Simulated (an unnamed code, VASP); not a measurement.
**MgF2: VASP beside the unnamed code**

```
Mg F
1.0
     4.62202    0.00000    0.00000
     0.00000    4.62202    0.00000
     0.00000    0.00000    2.92427
Mg F
2 4
Direct
  0.00000 0.00000 0.00000
  0.50000 0.50000 0.50000
  0.30086 0.30086 0.00000
  0.19914 0.80086 0.50000
  0.80086 0.19914 0.50000
  0.69914 0.69914 0.00000
```

Change from the starting cell: uniaxial_z strain -4.0%.

Alike in both runs: task single point; functional r2SCAN; k mesh 6 × 6 × 8; no spin polarisation.

|  | VASP | unnamed code |
| --- | --- | --- |
| version | VASP 6.6.1 | unnamed code |
| potentials or method | VASP PAW PBE potentials, release 64 (Mg, F) | plane waves, PAW |
| plane-wave cutoff (eV) | 660 | 500 |
| occupations | gaussian, width 0.01 eV | fixed |
| valence electrons in the cell | 32 | 48 |

The unnamed code gave:

| Item | Value |
| --- | --- |
| gap on the k mesh at the Fermi level (eV) | 8.41 |
| pressure (GPa) | 5.0 |
| traceless stress, the component that is largest in VASP (GPa) | 4.25 |

**Question.** What did VASP give for the same quantities?

**Answer.** gap on the k mesh at the Fermi level (eV): 8.38; pressure (GPa): 3.5; traceless stress, the component that is largest in VASP (GPa): 4.24.

VASP's potentials were made for PBE, not for r2SCAN. VASP's potentials hold 32 valence electrons a cell and the unnamed code's 48, so a difference there can come from the potentials and not from the codes.

Cost of the runs:

|  | VASP | unnamed code |
| --- | --- | --- |
| wall time | not given | 4.4 s |
| run on | 1 core | 2 threads |
| processor | Intel Xeon 6975P-C (Granite Rapids) | AMD EPYC 7R13 (Zen 3) |
| launch command | `mpirun -np 1 vasp_std > vasp.out` | `dft run input.yaml --threads 2 --pin off --max-ram 20275MiB --backend cpu --events-out ev --progress --plain --runs-dir out` |

Each time is that of a single run on a host shared with other jobs, which can slow it. A time includes anything else that the run computed. The unnamed code was a development build. These times show the scale of the cost.
